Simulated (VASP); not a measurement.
# BP (R3m) in VASP: further runs

BP is run at these levels: LDA; tasks: single point, relaxation of the atoms.

Program: VASP 6.6.1. These are calculated values, not measurements. Logs are shortened: lines on timing, memory, paths and dates and some standing lists are left out, and cuts for length are marked.

### Step 1. The cell of the first run

The structure is trigonal, space group R3m (No. 160). Conventional cell: a = 3.207 Å, b = 3.207 Å, c = 7.762 Å, α = 90.00°, β = 90.00°, γ = 120.00°. Within 2.6 Å of B (site symmetry 3m) lie 4 P at 1.95 to 1.96 Å. P (site symmetry 3m) has 4 B at 1.95 to 1.96 Å within 2.6 Å.

### Step 2. Single point, LDA

The input, INCAR:

```
SYSTEM = BP
ALGO     = Normal         ! electronic algorithm
EDIFF    = 1E-6           ! SCF threshold, eV
ENCUT    = 500            ! plane-wave cutoff, eV
GGA_COMPAT= .FALSE.      
ISIF     = 2              ! what is computed and relaxed
ISMEAR   = 0              ! smearing method
LASPH    = .TRUE.         ! aspherical terms in the spheres
LCHARG   = .TRUE.         ! write CHGCAR
LELF     = .TRUE.         ! ELF
LREAL    = .FALSE.        ! projectors in reciprocal space
LVHAR    = .TRUE.       
LWAVE    = .FALSE.        ! write WAVECAR
NBANDS   = 11             ! bands
NELM     = 120            ! most SCF steps
PREC     = Accurate       ! precision mode
SIGMA    = 0.01           ! smearing width, eV
```

The input, KPOINTS:

```
k-points
0
G
  9 9 9
  0 0 0
```

The input, POSCAR:

```
BP
1.0
   -0.0181238036      2.2497066006      2.2497066006
    2.2497066006     -0.0181238036      2.2497066006
    2.2497066006      2.2497066006     -0.0181238036
B P
1 1
Direct
   -0.0003523589     -0.0003523589     -0.0003523589
    0.2503523589      0.2503523589      0.2503523589
```

Potentials or basis: VASP PAW LDA potentials, release 64 (B, P).

Command:

```sh
> cat potpaw_LDA.64/B/POTCAR potpaw_LDA.64/P/POTCAR > POTCAR
> mpirun -np 1 vasp_std > vasp.out
```

OUTCAR:

```text
SYSTEM = BP
   EDIFF = 1E-6
   ENCUT = 500
   ISIF = 2
   ISMEAR = 0
   LASPH = .TRUE.
   LREAL = .FALSE.
   NELM = 120
   PREC = Accurate

 ion  position               nearest neighbor table
   1  1.000  1.000  1.000-   2 1.95   2 1.96   2 1.96   2 1.96
   2  0.250  0.250  0.250-   1 1.95   1 1.96   1 1.96   1 1.96

  LATTYP: Found a trigonal (rhomboedric) cell.
 ALAT       =     3.1816172067
 COS(alpha) =     0.4919279625

  Lattice vectors:

 A1 = (  -0.0181238036,   2.2497066006,   2.2497066006)
 A2 = (   2.2497066006,  -0.0181238036,   2.2497066006)
 A3 = (   2.2497066006,   2.2497066006,  -0.0181238036)

Analysis of symmetry for initial positions (statically):
=====================================================================
 Subroutine PRICEL returns:
 Original cell was already a primitive cell.

 Routine SETGRP: Setting up the symmetry group for a
 trigonal (rhombohedral) supercell.

 Subroutine GETGRP returns: Found  6 space group operations
 (whereof  6 operations were pure point group operations)
 out of a pool of 12 trial point group operations.

The static configuration has the point symmetry C_3v.

Analysis of symmetry for dynamics (positions and initial velocities):
=====================================================================
 Subroutine PRICEL returns:
 Original cell was already a primitive cell.

 Routine SETGRP: Setting up the symmetry group for a
 trigonal (rhombohedral) supercell.

 Subroutine GETGRP returns: Found  6 space group operations
 (whereof  6 operations were pure point group operations)
 out of a pool of 12 trial point group operations.

The dynamic configuration has the point symmetry C_3v.

 Subroutine INISYM returns: Found  6 space group operations
 (whereof  6 operations are pure point group operations),
 and found     1 'primitive' translations

----------------------------------------------------------------------------------------

                                     Primitive cell

  volume of cell :      23.0475

  direct lattice vectors                    reciprocal lattice vectors
    -0.018123804  2.249706601  2.249706601    -0.219583367  0.221366714  0.221366714
     2.249706601 -0.018123804  2.249706601     0.221366714 -0.219583367  0.221366714
     2.249706601  2.249706601 -0.018123804     0.221366714  0.221366714 -0.219583367

  length of vectors
     3.181617207  3.181617207  3.181617207     0.382391552  0.382391552  0.382391552

  position of ions in fractional coordinates (direct lattice)
     0.999647641  0.999647641  0.999647641
     0.250352359  0.250352359  0.250352359

  ion indices of the primitive-cell ions
   primitive index   ion index
                 1           1
                 2           2

----------------------------------------------------------------------------------------

 KPOINTS: k-points

Automatic generation of k-mesh.
 Grid dimensions read from file:
 generate k-points for:    9    9    9

 Generating k-lattice:

  Cartesian coordinates                     Fractional coordinates (reciprocal lattice)
    -0.024398152  0.024596302  0.024596302     0.111111111 -0.000000000 -0.000000000
     0.024596302 -0.024398152  0.024596302    -0.000000000  0.111111111 -0.000000000
     0.024596302  0.024596302 -0.024398152    -0.000000000 -0.000000000  0.111111111

  Length of vectors
     0.042487950  0.042487950  0.042487950

  Shift w.r.t. Gamma in fractional coordinates (k-lattice)
     0.000000000  0.000000000  0.000000000

 Subroutine IBZKPT returns following result:
 ===========================================

 Found     85 irreducible k-points:

 Following reciprocal coordinates:
            Coordinates               Weight
  0.000000  0.000000  0.000000      1.000000
  0.111111 -0.000000 -0.000000      6.000000
  0.222222  0.000000  0.000000      6.000000
  0.333333 -0.000000 -0.000000      6.000000
  0.444444  0.000000  0.000000      6.000000
  0.111111  0.111111 -0.000000      6.000000
[... 16 lines left out ...]
 -0.333333  0.333333  0.000000      6.000000
  0.444444  0.444444 -0.000000      6.000000
 [... further k-points ...]
   k-points           NKPTS =     85   k-points in BZ     NKDIM =     85   number of bands    NBANDS=     11
   number of dos      NEDOS =    301   number of ions     NIONS =      2
   total plane-waves  NPLWV =  13824
   dimension x,y,z NGX =    24 NGY =   24 NGZ =   24
   dimension x,y,z NGXF=    48 NGYF=   48 NGZF=   48
   ions per type =               1   1
   NGX,Y,Z   is equivalent  to a cutoff of  12.54, 12.54, 12.54 a.u.
   NGXF,Y,Z  is equivalent  to a cutoff of  25.08, 25.08, 25.08 a.u.
 SYSTEM =  BP
   PREC   = accura    normal or accurate (medium, high low for compatibility)
   ISTART =      0    job   : 0-new  1-cont  2-samecut
   ICHARG =      2    charge: 1-file 2-atom 10-const
   ISPIN  =      1    spin polarized calculation?
   LNONCOLLINEAR =      F non collinear calculations
   LSORBIT =      F    spin-orbit coupling
   LASPH  =      T    aspherical Exc in radial PAW
   ENCUT  =  500.0 eV  36.75 Ry    6.06 a.u.   5.80  5.80  5.80*2*pi/ulx,y,z
   NELM   =    120;   NELMIN=  2; NELMDL= -5     # of ELM steps
   EDIFF  = 0.1E-05   stopping-criterion for ELM
   LREAL  =      F    real-space projection
   EDIFFG = 0.1E-04   stopping-criterion for IOM
   NSW    =      0    number of steps for IOM
   IBRION =     -1    ionic relax: 0-MD 1-quasi-New 2-CG
   NFREE  =      0    steps in history (QN), initial steepest desc. (CG)
   ISIF   =      2    stress and relaxation
   ISYM   =      2    0-nonsym 1-usesym 2-fastsym
   POTIM  = 0.5000    time-step for ionic-motion
   TEBEG  =    0.0;   TEEND  =   0.0 temperature during run
   PSTRESS=    0.0 pullay stress
   NELECT =       8.0000    total number of electrons
   NUPDOWN=      -1.0000    fix difference up-down
   EMIN   =  10.00;   EMAX   =-10.00  energy-range for DOS
   EFERMI =   0.00;   METHOD = LEGACY
   ISMEAR =     0;   SIGMA  =   0.01  broadening in eV -4-tet -1-fermi 0-gaus
   EFERMI_NEDOS =   21; number of points for ismear=-14 and -15
   IALGO  =     38    algorithm
   IMIX   =      4    mixing-type and parameters
     AMIX     =   0.40;   BMIX     =  1.00
     AMIX_MAG =   1.60;   BMIX_MAG =  1.00
  volume/ion in A,a.u.               =      11.52        77.77
  Fermi-wavevector in a.u.,A,eV,Ry     =   1.150527  2.174181 18.010197  1.323712
  Thomas-Fermi vector in A             =   2.287190
   LORBIT       =      0    0 simple, 1 ext, 2 COOP (PROOUT), +10 PAW based schemes
   GGA     = CA    functional components
   LHFCALC =     F    Hartree Fock is set to
   AEXX    =    0.0000 exact exchange contribution
   IVDW    =     0    specifies the selected vdW correction
   LEPSILON=     F    determine dielectric tensor
   LRPA    =     F    only Hartree local field effects (RPA)
 non-spin polarized calculation
 Gauss-broadening in eV      SIGMA  =   0.01
  energy-cutoff  :      500.00
  volume of cell :       23.05
 maximum number of plane-waves:       596
   NGX = 11   NGY = 11   NGZ = 11

 number of electron       8.0000001 magnetization

 Free energy of the ion-electron system (eV)
  ---------------------------------------------------
  ext. energy  EPLUGINS =         0.00000000
  ---------------------------------------------------
  free energy    TOTEN  =       -14.39188459 eV

  energy without entropy =      -14.39188459  energy(sigma->0) =      -14.39188459

 E-fermi :   7.7386     XC(G=0): -11.1442

 val. band max:        7.6377177137   @ k =   0.0000   0.0000   0.0000
 cond. band min:       8.7461467709   @ k =   0.4444   0.4444  -0.0000
 fundamental gap:      1.1084290572
 Fermi energy:         7.7385564452

 k-point     1 :       0.0000    0.0000    0.0000
  band No.  band energies     occupation
      1      -7.9415      2.00000
      2       7.5352      2.00000
      3       7.5352      2.00000
      4       7.6377      2.00000
      5      10.9027      0.00000
      6      10.9027      0.00000
      7      11.0956      0.00000
      8      15.1556      0.00000
      9      18.9253      0.00000
     10      19.7920      0.00000
     11      19.7920      0.00000

 k-point     2 :       0.1111   -0.0000   -0.0000
  band No.  band energies     occupation
      1      -7.7184      2.00000
      2       5.9906      2.00000
      3       7.1884      2.00000
      4       7.2727      2.00000
      5      11.3907      0.00000
      6      11.4311      0.00000
      7      11.5863      0.00000
      8      15.7413      0.00000
      9      18.9400      0.00000
     10      18.9973      0.00000
     11      19.6054      0.00000

 k-point     3 :       0.2222    0.0000    0.0000
  band No.  band energies     occupation
      1      -7.0599      2.00000
      2       3.3408      2.00000
      3       6.5783      2.00000
      4       6.6462      2.00000
      5      11.6665      0.00000
      6      12.1575      0.00000
      7      12.3056      0.00000
      8      16.9300      0.00000
      9      18.3874      0.00000
     10      18.5416      0.00000
     11      20.4649      0.00000

 k-point     4 :       0.3333   -0.0000   -0.0000
  band No.  band energies     occupation
      1      -6.0175      2.00000
      2       0.7808      2.00000
      3       6.0963      2.00000
      4       6.1470      2.00000
      5      11.5812      0.00000
      6      12.3728      0.00000
      7      12.4946      0.00000
      8      17.5875      0.00000
      9      19.3746      0.00000
     10      19.6007      0.00000
     11      20.9557      0.00000
[... 239 lines left out ...]
 k-point    22 :      -0.4444    0.3333    0.0000
  band No.  band energies     occupation
      1      -3.3428      2.00000
      2      -0.4115      2.00000
      3       1.6844      2.00000
      4       4.0347      2.00000
      5       9.6567      0.00000
      6      12.7643      0.00000
      7      17.2350      0.00000
      8      17.8137      0.00000
      9      20.2664      0.00000
     10      21.5960      0.00000
     11      25.6419      0.00000

 k-point    23 :      -0.3333    0.3333    0.0000
  band No.  band energies     occupation
      1      -3.4953      2.00000
      2      -0.2275      2.00000
      3       1.1303      2.00000
      4       4.5425      2.00000
      5      10.2173      0.00000
      6      15.6187      0.00000
      7      16.1310      0.00000
      8      17.4434      0.00000
      9      17.9962      0.00000
     10      19.4172      0.00000
     11      26.1073      0.00000

 k-point    24 :       0.4444    0.4444   -0.0000
  band No.  band energies     occupation
      1      -3.5554      2.00000
      2      -0.3855      2.00000
      3       3.4186      2.00000
      4       3.5545      2.00000
      5       8.7461      0.00000
      6       9.4018      0.00000
      7      19.2699      0.00000
      8      19.3258      0.00000
      9      22.5337      0.00000
     10      24.1259      0.00000
     11      25.8899      0.00000

 [... further k-points ...]

------------------------ aborting loop because EDIFF is reached ----------------------------------------

  FORCE on cell =-STRESS in cart. coord.  units (eV):
  Direction    XX          YY          ZZ          XY          YZ          ZX
  --------------------------------------------------------------------------------------
  -------------------------------------------------------------------------------------
  Total       -0.4499235     -0.4499235     -0.4499235      0.2175448      0.2175448      0.2175448
  in kB      -31.2769997    -31.2769997    -31.2769997     15.1229020     15.1229020     15.1229020
  external PRESSURE =     -31.2769997 kB  Pullay stress =       0.0000000 kB

 VOLUME and BASIS-vectors are now :
 -----------------------------------------------------------------------------
  energy-cutoff  :      500.00
  volume of cell :       23.05
      direct lattice vectors                 reciprocal lattice vectors
    -0.018123804  2.249706601  2.249706601    -0.219583367  0.221366714  0.221366714
     2.249706601 -0.018123804  2.249706601     0.221366714 -0.219583367  0.221366714
     2.249706601  2.249706601 -0.018123804     0.221366714  0.221366714 -0.219583367

 POSITION                                       TOTAL-FORCE (eV/Angst)
 -----------------------------------------------------------------------------------
      4.47971      4.47971      4.47971         0.000068      0.000068      0.000068
      1.12190      1.12190      1.12190        -0.000068     -0.000068     -0.000068
 -----------------------------------------------------------------------------------
    total drift:                                0.000028      0.000028      0.000028

  FREE ENERGIE OF THE ION-ELECTRON SYSTEM (eV)
  ---------------------------------------------------
  free  energy   TOTEN  =       -14.3918845919 eV

  energy  without entropy=      -14.3918845919  energy(sigma->0) =      -14.39188459
```

It used 9.1 s of CPU time on 1 thread of Intel Xeon 8481C (shared host).

Results:

```
Free energy            : -14.3919 eV
Pressure               : -3.1 GPa
Band gap on the k mesh : 1.11 eV (least direct gap 3.27 eV)
```

Stress tensor (GPa, compression positive):
```
-3.13  1.51  1.51
 1.51 -3.13  1.51
 1.51  1.51 -3.13
```

Caveat: the cell stands under tension. A k mesh can miss the band edges.

### Step 3. Relaxation of the atoms, LDA (strained cell)

The input, INCAR:

```
  PREC = Accurate
  ENCUT = 450
  EDIFF = 1E-7
  ISMEAR = 0
  SIGMA = 0.02
  LREAL = F
  LASPH = T
  NELM = 120
  ALGO = Normal
  ISIF = 2
  LWAVE = F
  LCHARG = F
  GGA = CA
  IBRION = 2
  NSW = 60
  EDIFFG = -0.002
  GGA_COMPAT = F
  NELMIN = 4
```

The input, KPOINTS:

```
regular mesh
0
Gamma
  9 9 9
```

The input, POSCAR:

```
BP
1.0
   -0.0239506841      2.2438797201      2.2438797201
    2.2438797201     -0.0239506841      2.2438797201
    2.2438797201      2.2438797201     -0.0239506841
B P
1 1
Direct
    0.0000000000      0.0000000000      0.0000000000
    0.2500000000      0.2500000000      0.2500000000
```

Potentials or basis: VASP PAW LDA potentials, release 64 (B, P).

Command:

```sh
> cat potpaw_LDA.64/B/POTCAR potpaw_LDA.64/P/POTCAR > POTCAR
> mpirun -np 1 vasp_std > vasp.out
```

It took 12 s on 1 thread of Intel Xeon (Emerald Rapids), shared host; peak memory 0.13 GiB.

Results (log left out):

```
Free energy               : -14.3912 eV
Energy gained by relaxing : 0.3 meV/atom
Ionic steps               : 3
Pressure after relaxing   : -2.4 GPa
Band gap on the k mesh    : 1.07 eV (least direct gap 3.23 eV)
```

Stress tensor (GPa, compression positive):
```
-2.45  2.02  2.02
 2.02 -2.45  2.02
 2.02  2.02 -2.45
```

The path:
| step | energy change (eV) | largest force (eV/Å) | pressure (GPa) |
| --- | --- | --- | --- |
| 1 | 0.0000 | 0.1484 | -2.41 |
| 2 | -0.0001 | 0.1351 | -2.47 |
| 3 | -0.0005 | 0.0000 | -2.45 |

Final structure:
```
B P
1.0
    -0.02395    2.24388    2.24388
     2.24388   -0.02395    2.24388
     2.24388    2.24388   -0.02395
B P
1 1
Direct
  0.99952 0.99952 0.99952
  0.25048 0.25048 0.25048
```

Levels at points of the mesh, in eV from the valence-band top:
| k point | band 1 | band 2 | band 3 | band 4 | band 5 | band 6 | band 7 | band 8 |
| --- | --- | --- | --- | --- | --- | --- | --- | --- |
| (0.00, 0.00, 0.00) | -15.64 | -0.14 | -0.14 | 0.00 | 3.23 | 3.23 | 3.48 | 7.56 |

Caveat: the cell differs from its parent crystal (strained cell). A k mesh can miss the band edges.
